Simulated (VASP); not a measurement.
# C (P6_3/mmc) in VASP: a series of runs

Runs on C. Level: PBEsol. Tasks: single point.

Everything below comes from runs of VASP 6.6.1. Logs are shortened: lines on timing, memory, paths and dates and some standing lists are left out, and cuts for length are marked.

### 1 The cell of the first run

It takes space group P6_3/mmc (No. 194, hexagonal). The conventional cell has a = 2.410 Å, b = 2.410 Å, c = 7.373 Å, α = 90.00°, β = 90.00°, γ = 120.00°. Within 1.9 Å of C (site symmetry -6m2) lie 3 C at 1.39 Å. Within 1.9 Å of C (site symmetry -6m2) lie 3 C at 1.39 Å.

### 2 Single point, PBEsol (in-plane strain -0.02, then relaxed in part)

INCAR

```
SYSTEM = C
PREC = Accurate
ENCUT = 600
EDIFF = 1E-6
ISMEAR = 0
SIGMA = 0.01
LREAL = .FALSE.
LASPH = .TRUE.
NELM = 120
ALGO = Normal
ISIF = 2
LWAVE = .FALSE.
LCHARG = .FALSE.
GGA = PS
NBANDS = 16
GGA_COMPAT = .FALSE.
```

KPOINTS

```
regular mesh
0
G
  10 10 4
  0 0 0
```

POSCAR

```
C
1.0
    2.4096587541      0.0000000000      0.0000000000
   -1.2048293770      2.0868256955      0.0000000000
    0.0000000000      0.0000000000      7.3731063685
C
4
Direct
    0.0000000000      0.0000000000      0.0025000000
    0.0000000000      0.0000000000      0.5025000000
    0.3333333333      0.6666666667      0.0025000000
    0.6666666667      0.3333333333      0.5025000000
```

Potentials or basis: VASP PAW PBE potentials, release 64 (C).

Launch:

```sh
cat potpaw_PBE.64/C/POTCAR > POTCAR
mpirun -np 1 vasp_std > vasp.out
```

OUTCAR:

```text
SYSTEM = C
   PREC = Accurate
   ENCUT = 600
   EDIFF = 1E-6
   ISMEAR = 0
   LREAL = .FALSE.
   LASPH = .TRUE.
   NELM = 120
   ISIF = 2
   GGA = PS

 ion  position               nearest neighbor table
   1  0.000  0.000  0.002-   3 1.39   3 1.39   3 1.39
   2  0.000  0.000  0.502-   4 1.39   4 1.39   4 1.39
   3  0.333  0.667  0.002-   1 1.39   1 1.39   1 1.39
   4  0.667  0.333  0.502-   2 1.39   2 1.39   2 1.39

  LATTYP: Found a hexagonal cell.
 ALAT       =     2.4096587541
 C/A-ratio  =     3.0598134927

  Lattice vectors:

 A1 = (   2.4096587541,   0.0000000000,   0.0000000000)
 A2 = (  -1.2048293770,   2.0868256955,   0.0000000000)
 A3 = (   0.0000000000,   0.0000000000,   7.3731063685)

Analysis of symmetry for initial positions (statically):
=====================================================================
 Subroutine PRICEL returns:
 Original cell was already a primitive cell.

 Routine SETGRP: Setting up the symmetry group for a
 hexagonal supercell.

 Subroutine GETGRP returns: Found 24 space group operations
 (whereof  6 operations were pure point group operations)
 out of a pool of 24 trial point group operations.

The static configuration has the point symmetry C_3v.
 The point group associated with its full space group is D_6h.

Analysis of symmetry for dynamics (positions and initial velocities):
=====================================================================
 Subroutine PRICEL returns:
 Original cell was already a primitive cell.

 Routine SETGRP: Setting up the symmetry group for a
 hexagonal supercell.

 Subroutine GETGRP returns: Found 24 space group operations
 (whereof  6 operations were pure point group operations)
 out of a pool of 24 trial point group operations.

The dynamic configuration has the point symmetry C_3v.
 The point group associated with its full space group is D_6h.

 Subroutine INISYM returns: Found 24 space group operations
 (whereof  6 operations are pure point group operations),
 and found     1 'primitive' translations

----------------------------------------------------------------------------------------

                                     Primitive cell

  volume of cell :      37.0759

  direct lattice vectors                    reciprocal lattice vectors
     2.409658754  0.000000000  0.000000000     0.414996521  0.239598353  0.000000000
    -1.204829377  2.086825695  0.000000000     0.000000000  0.479196706  0.000000000
     0.000000000  0.000000000  7.373106369     0.000000000  0.000000000  0.135628045

  length of vectors
     2.409658754  2.409658754  7.373106369     0.479196706  0.479196706  0.135628045

  position of ions in fractional coordinates (direct lattice)
     0.000000000  0.000000000  0.002500000
     0.000000000  0.000000000  0.502500000
     0.333333333  0.666666667  0.002500000
     0.666666667  0.333333333  0.502500000

  ion indices of the primitive-cell ions
   primitive index   ion index
                 1           1
                 2           2
                 3           3
                 4           4

----------------------------------------------------------------------------------------

 KPOINTS: regular mesh

Automatic generation of k-mesh.
 Grid dimensions read from file:
 generate k-points for:   10   10    4

 Generating k-lattice:

  Cartesian coordinates                     Fractional coordinates (reciprocal lattice)
     0.041499652  0.023959835  0.000000000     0.100000000  0.000000000  0.000000000
     0.000000000  0.047919671  0.000000000     0.000000000  0.100000000  0.000000000
     0.000000000  0.000000000  0.033907011     0.000000000  0.000000000  0.250000000

  Length of vectors
     0.047919671  0.047919671  0.033907011

  Shift w.r.t. Gamma in fractional coordinates (k-lattice)
     0.000000000  0.000000000  0.000000000

 Subroutine IBZKPT returns following result:
 ===========================================

 Found     42 irreducible k-points:

 Following reciprocal coordinates:
            Coordinates               Weight
  0.000000  0.000000  0.000000      1.000000
  0.100000  0.000000  0.000000      6.000000
  0.200000  0.000000  0.000000      6.000000
  0.300000  0.000000  0.000000      6.000000
  0.400000  0.000000  0.000000      6.000000
  0.500000  0.000000  0.000000      3.000000
[... 16 lines left out ...]
  0.300000  0.100000  0.250000     24.000000
  0.400000  0.100000  0.250000     24.000000
 [... further k-points ...]
   k-points           NKPTS =     42   k-points in BZ     NKDIM =     42   number of bands    NBANDS=     16
   number of dos      NEDOS =    301   number of ions     NIONS =      4
   total plane-waves  NPLWV =  24000
   dimension x,y,z NGX =    20 NGY =   20 NGZ =   60
   dimension x,y,z NGXF=    40 NGYF=   40 NGZF=  120
   ions per type =               4
   NGX,Y,Z   is equivalent  to a cutoff of  13.80, 13.80, 13.53 a.u.
   NGXF,Y,Z  is equivalent  to a cutoff of  27.60, 27.60, 27.06 a.u.
 SYSTEM =  C
   PREC   = accura    normal or accurate (medium, high low for compatibility)
   ISTART =      0    job   : 0-new  1-cont  2-samecut
   ICHARG =      2    charge: 1-file 2-atom 10-const
   ISPIN  =      1    spin polarized calculation?
   LNONCOLLINEAR =      F non collinear calculations
   LSORBIT =      F    spin-orbit coupling
   LASPH  =      T    aspherical Exc in radial PAW
   ENCUT  =  600.0 eV  44.10 Ry    6.64 a.u.   4.81  4.81 14.73*2*pi/ulx,y,z
   NELM   =    120;   NELMIN=  2; NELMDL= -5     # of ELM steps
   EDIFF  = 0.1E-05   stopping-criterion for ELM
   LREAL  =      F    real-space projection
   EDIFFG = 0.1E-04   stopping-criterion for IOM
   NSW    =      0    number of steps for IOM
   IBRION =     -1    ionic relax: 0-MD 1-quasi-New 2-CG
   NFREE  =      0    steps in history (QN), initial steepest desc. (CG)
   ISIF   =      2    stress and relaxation
   ISYM   =      2    0-nonsym 1-usesym 2-fastsym
   POTIM  = 0.5000    time-step for ionic-motion
   TEBEG  =    0.0;   TEEND  =   0.0 temperature during run
   PSTRESS=    0.0 pullay stress
   NELECT =      16.0000    total number of electrons
   NUPDOWN=      -1.0000    fix difference up-down
   EMIN   =  10.00;   EMAX   =-10.00  energy-range for DOS
   EFERMI =   0.00;   METHOD = LEGACY
   ISMEAR =     0;   SIGMA  =   0.01  broadening in eV -4-tet -1-fermi 0-gaus
   EFERMI_NEDOS =   21; number of points for ismear=-14 and -15
   IALGO  =     38    algorithm
   IMIX   =      4    mixing-type and parameters
     AMIX     =   0.40;   BMIX     =  1.00
     AMIX_MAG =   1.60;   BMIX_MAG =  1.00
  volume/ion in A,a.u.               =       9.27        62.55
  Fermi-wavevector in a.u.,A,eV,Ry     =   1.237136  2.337848 20.823789  1.530505
  Thomas-Fermi vector in A             =   2.371716
   LORBIT       =      0    0 simple, 1 ext, 2 COOP (PROOUT), +10 PAW based schemes
   GGA     = PS    functional components
   LHFCALC =     F    Hartree Fock is set to
   AEXX    =    0.0000 exact exchange contribution
   IVDW    =     0    specifies the selected vdW correction
   LEPSILON=     F    determine dielectric tensor
   LRPA    =     F    only Hartree local field effects (RPA)
 non-spin polarized calculation
 Gauss-broadening in eV      SIGMA  =   0.01
  energy-cutoff  :      600.00
  volume of cell :       37.08
 maximum number of plane-waves:      1254
 NGX is ok and might be reduce to    20

 number of electron      16.0000001 magnetization

 Free energy of the ion-electron system (eV)
  ---------------------------------------------------
  ext. energy  EPLUGINS =         0.00000000
  ---------------------------------------------------
  free energy    TOTEN  =       -38.47116608 eV

  energy without entropy =      -38.47116608  energy(sigma->0) =      -38.47116608

 E-fermi :   3.5410     XC(G=0): -10.0027

 val. band max:        3.4180127108   @ k =   0.3000   0.3000   0.0000
 cond. band min:       5.1137925309   @ k =   0.3000   0.3000   0.0000
 fundamental gap:      1.6957798202
 Fermi energy:         3.5409785863

 k-point     1 :       0.0000    0.0000    0.0000
  band No.  band energies     occupation
      1     -15.8902      2.00000
      2     -15.7525      2.00000
      3      -4.4741      2.00000
      4      -3.2985      2.00000
      5       1.2491      2.00000
      6       1.2491      2.00000
[... 8 lines left out ...]
     15      16.4867      0.00000
     16      16.5778      0.00000

 k-point     2 :       0.1000    0.0000    0.0000
  band No.  band energies     occupation
      1     -15.6431      2.00000
      2     -15.5077      2.00000
      3      -4.1699      2.00000
      4      -3.0062      2.00000
      5       0.3016      2.00000
      6       0.3150      2.00000
[... 8 lines left out ...]
     15      15.5855      0.00000
     16      15.7125      0.00000

 k-point     3 :       0.2000    0.0000    0.0000
  band No.  band energies     occupation
      1     -14.9054      2.00000
      2     -14.7770      2.00000
      3      -3.2675      2.00000
      4      -2.1425      2.00000
      5      -1.9613      2.00000
      6      -1.9317      2.00000
[... 8 lines left out ...]
     15      16.7113      0.00000
     16      16.7304      0.00000

 k-point     4 :       0.3000    0.0000    0.0000
  band No.  band energies     occupation
      1     -13.6894      2.00000
      2     -13.5721      2.00000
      3      -4.6875      2.00000
      4      -4.6397      2.00000
      5      -1.8063      2.00000
      6      -1.4179      2.00000
[... 8 lines left out ...]
     15      20.2354      0.00000
     16      20.2553      0.00000

 k-point     5 :       0.4000    0.0000    0.0000
  band No.  band energies     occupation
      1     -12.0230      2.00000
      2     -11.9205      2.00000
      3      -7.3875      2.00000
      4      -7.3208      2.00000
      5      -2.1304      2.00000
      6      -2.1120      2.00000
[... 8 lines left out ...]
     15      18.1304      0.00000
     16      20.1604      0.00000

 k-point     6 :       0.5000    0.0000    0.0000
  band No.  band energies     occupation
      1     -10.2457      2.00000
      2     -10.1974      2.00000
      3      -9.4846      2.00000
      4      -9.4477      2.00000
      5      -2.3786      2.00000
      6      -2.3594      2.00000
[... 8 lines left out ...]
     15      17.8857      0.00000
     16      18.7121      0.00000
[... 267 lines left out ...]
 k-point    21 :       0.1000    0.1000    0.2500
  band No.  band energies     occupation
      1     -15.1320      2.00000
      2     -15.0396      2.00000
      3      -3.4184      2.00000
      4      -2.6176      2.00000
      5      -1.0768      2.00000
      6      -1.0677      2.00000
[... 8 lines left out ...]
     15      15.2550      0.00000
     16      15.2758      0.00000

 k-point    22 :       0.2000    0.1000    0.2500
  band No.  band energies     occupation
      1     -14.1566      2.00000
      2     -14.0706      2.00000
      3      -3.3221      2.00000
      4      -3.2985      2.00000
      5      -2.2398      2.00000
      6      -1.6148      2.00000
[... 8 lines left out ...]
     15      17.2759      0.00000
     16      17.3790      0.00000

 k-point    23 :       0.3000    0.1000    0.2500
  band No.  band energies     occupation
      1     -12.7168      2.00000
      2     -12.6399      2.00000
      3      -5.9505      2.00000
      4      -5.9116      2.00000
      5      -2.5810      2.00000
      6      -2.5632      2.00000
[... 8 lines left out ...]
     15      18.9677      0.00000
     16      19.6440      0.00000

 k-point    24 :       0.4000    0.1000    0.2500
  band No.  band energies     occupation
      1     -10.8693      2.00000
      2     -10.8051      2.00000
      3      -8.4696      2.00000
      4      -8.4194      2.00000
      5      -3.0823      2.00000
      6      -3.0632      2.00000
[... 8 lines left out ...]
     15      17.1638      0.00000
     16      18.2753      0.00000

 [... further k-points ...]

------------------------ aborting loop because EDIFF is reached ----------------------------------------

  FORCE on cell =-STRESS in cart. coord.  units (eV):
  Direction    XX          YY          ZZ          XY          YZ          ZX
  --------------------------------------------------------------------------------------
  -------------------------------------------------------------------------------------
  Total        5.9730244      5.9730244     -0.0843473      0.0000000      0.0000000     -0.0000000
  in kB      258.1146484    258.1146484     -3.6449323      0.0000000      0.0000000     -0.0000000
  external PRESSURE =     170.8614548 kB  Pullay stress =       0.0000000 kB

 VOLUME and BASIS-vectors are now :
 -----------------------------------------------------------------------------
  energy-cutoff  :      600.00
  volume of cell :       37.08
      direct lattice vectors                 reciprocal lattice vectors
     2.409658754  0.000000000  0.000000000     0.414996521  0.239598353  0.000000000
    -1.204829377  2.086825695  0.000000000     0.000000000  0.479196706  0.000000000
     0.000000000  0.000000000  7.373106369     0.000000000  0.000000000  0.135628045

 POSITION                                       TOTAL-FORCE (eV/Angst)
 -----------------------------------------------------------------------------------
      0.00000      0.00000      0.01843        -0.000000      0.000000     -0.000000
      0.00000      0.00000      3.70499         0.000000     -0.000000     -0.000000
     -0.00000      1.39122      0.01843         0.000000      0.000000      0.000000
      1.20483      0.69561      3.70499        -0.000000     -0.000000      0.000000
 -----------------------------------------------------------------------------------
    total drift:                                0.000000      0.000000     -0.000005

  FREE ENERGIE OF THE ION-ELECTRON SYSTEM (eV)
  ---------------------------------------------------
  free  energy   TOTEN  =       -38.4711660785 eV

  energy  without entropy=      -38.4711660785  energy(sigma->0) =      -38.47116608
```

Wall time 16 s (1 thread of Intel Xeon Platinum 8488C (Sapphire Rapids), shared host); peak memory 0.16 GiB.

Results:

```
Free energy : -38.4712 eV
Pressure    : 17.1 GPa
```

Caveat: the cell differs from its parent crystal (in-plane strain -0.02, then relaxed in part); the stress differs along the axes, from -0 to 26 GPa; this functional lacks dispersion, which binds layers or chains, so the pressure and a relaxed spacing across them are unreliable; the PAW data sets were made with another functional, which shifts forces and pressure a little.

### 3 Single point, PBEsol (in-plane strain -0.02)

INCAR

```
PREC = Accurate ; ENCUT = 600
EDIFF = 1E-6 ; ISMEAR = 0
SIGMA = 0.01 ; LREAL = F
LASPH = T ; NELM = 120
ALGO = Normal ; ISIF = 2
LWAVE = F ; LCHARG = T
GGA = PS ; LELF = T
LVHAR = T ; NBANDS = 16
GGA_COMPAT = F
```

KPOINTS

```
regular mesh
0
Gamma
  10 10 4
```

POSCAR

```
C
1.0
    2.4096587541      0.0000000000      0.0000000000
   -1.2048293770      2.0868256955      0.0000000000
    0.0000000000      0.0000000000      7.3731063685
C
4
Direct
    0.0000000000      0.0000000000      0.0025001779
    0.0000000000      0.0000000000      0.5025001779
    0.3333333333      0.6666666667      0.0024998221
    0.6666666667      0.3333333333      0.5024998221
```

Potentials or basis: VASP PAW PBE potentials, release 64 (C).

Launch:

```sh
cat potpaw_PBE.64/C/POTCAR > POTCAR
mpirun -np 1 vasp_std > vasp.out
```

Run time: 17 s. Hardware: 1 thread of Intel Xeon Platinum 8488C (Sapphire Rapids), shared host; peak memory 0.16 GiB.

Results (log left out):

* Free energy: -38.4712 eV
* Pressure: 17.1 GPa

Stress tensor (GPa, compression positive):
```
25.81  0.00  0.00
 0.00 25.81  0.00
 0.00  0.00 -0.36
```

Caveat: the cell differs from its parent crystal (in-plane strain -0.02); the stress differs along the axes, from -0 to 26 GPa; this functional lacks dispersion, which binds layers or chains, so the pressure and a relaxed spacing across them are unreliable; the PAW data sets were made with another functional, which shifts forces and pressure a little.
